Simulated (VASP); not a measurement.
Crystal: BaTa3O2.

```
Ba Ta O
1.0
     5.64384    0.00000    0.00000
    -2.82192    4.88771    0.00000
     0.00000    0.00000    3.64288
Ba Ta O
1 3 2
Cartesian
  0.0000 0.0000 0.0000
  2.8219 0.0000 1.8214
  1.4110 2.4439 1.8214
  -1.4110 2.4439 1.8214
  0.0000 3.2585 0.0000
  2.8219 1.6292 0.0000
```

The cell was generated, and may not be a known phase.

| Property | Result |
| --- | --- |
| Program | VASP 6.6.1 |
| Task | relaxation of cell and atoms |
| Functional | PBE |
| Potentials or basis | VASP PAW PBE potentials, release 64 (Ba_sv, Ta_pv, O) |
| Cutoff | 600 eV |
| k mesh | 12 × 12 × 10 |
| Occupations | gaussian, width 0.1 eV |
| Spin | no spin polarisation |

At the start: pressure -2.1 GPa; volume 16.75 Å³/atom.

Question: Where does the relaxation end?

Answer: Over 9 steps the energy falls by 3.8 meV/atom and the volume is 16.55 Å³/atom (-1.2 %); space group P6/mmm (No. 191, to 0.1 Å) before and after.

The path:
| step | energy change (eV) | largest force (eV/Å) | pressure (GPa) | volume (Å³) |
| --- | --- | --- | --- | --- |
| 1 | 0.0000 | 0.0000 | -2.13 | 100.49 |
| 2 | -0.0091 | 0.0000 | 1.89 | 97.28 |
| 3 | -0.0160 | 0.0000 | 0.24 | 98.52 |
| 4 | -0.0186 | 0.0000 | 0.21 | 98.66 |
| 5 | -0.0224 | 0.0000 | 0.18 | 99.05 |
| 6 | -0.0225 | 0.0000 | 0.17 | 99.12 |
| 7 | -0.0225 | 0.0000 | 0.19 | 99.14 |
| 8 | -0.0223 | 0.0000 | -0.36 | 99.59 |
| 9 | -0.0226 | 0.0000 | 0.00 | 99.29 |

Final structure:
```
CELL_PARAMETERS angstrom
5.55948 0.00000 0.00000
-2.77974 4.81465 0.00000
0.00000 0.00000 3.70926
ATOMIC_POSITIONS crystal
Ba 0.00000 0.00000 0.00000
Ta 0.50000 0.00000 0.50000
Ta 0.50000 0.50000 0.50000
Ta 0.00000 0.50000 0.50000
O 0.33333 0.66667 0.00000
O 0.66667 0.33333 0.00000
```

Cost: the PBE cell relaxation behind this (6 atoms in its input) took 58 min of wall time on one MPI rank of Intel Xeon 8259CL. Launch command: `mpirun -np 1 vasp_std > vasp.out`. The host was shared, so the time is rough.
